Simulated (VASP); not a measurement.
Write the native input for VASP 6.6.1 that does the following.

| Item | Value |
| --- | --- |
| Task | electric field gradients |
| Functional | PBEsol |
| Potentials or basis | VASP PAW PBE potentials, release 64 (Na_pv) |
| Cutoff | 400 eV |
| k mesh | 13 × 13 × 7 |
| Occupations | fermi-dirac, width 0.05 eV |
| Spin | no spin polarisation |
| Dipole correction | no |
| Further INCAR settings | ALGO = Normal; EDIFF = 1e-08; NBANDS = 14 |

The structure of Na lies in POSCAR:

```
Na
1.0
    3.7670009976      0.0000000000      0.0000000000
   -1.8835004988      3.2623185600      0.0000000000
    0.0000000000      0.0000000000      5.9693800000
Na
2
Direct
    0.3333333333      0.6666666667      0.2500000000
    0.6666666667      0.3333333333      0.7500000000
```

This isn't the form of Na at room conditions, which is bcc.

This cell differs from its parent crystal: zz strain of -3 %.

One way to write it, as run:

INCAR

```
SYSTEM = Na
ALGO = Normal
EDIFF = 1E-8
ENCUT = 400
GGA = PS
GGA_COMPAT = .FALSE.
ISIF = 2
ISMEAR = -1
LASPH = .TRUE.
LCHARG = .FALSE.
LEFG = .TRUE.
LREAL = .FALSE.
LWAVE = .FALSE.
NBANDS = 14
NELM = 120
PREC = Accurate
SIGMA = 0.05
```

KPOINTS

```
k-points
0
G
  13 13 7
  0 0 0
```

Potentials or basis: VASP PAW PBE potentials, release 64 (Na_pv).

Launch:

```sh
$ cat potpaw_PBE.64/Na_pv/POTCAR > POTCAR
$ mpirun -np 1 vasp_std > vasp.out
```

It gave:

The pressure is -0.3 GPa and the band gap on the k mesh is zero (bands 7 and 8 overlap by 3.29 eV). The largest electric field gradient by atom is Na +0.17 V/Å².

Caveat: the cell differs from its parent crystal (zz strain of -3 %); without QUAD_EFG the Cq values of the log hold for a quadrupole moment of 1 mb, not for the nuclei; the PAW data sets were made with another functional, which shifts forces and pressure a little.

Wall time 41 s on 1 thread of Intel Xeon 8481C, on a shared host, peak memory 0.19 GiB.
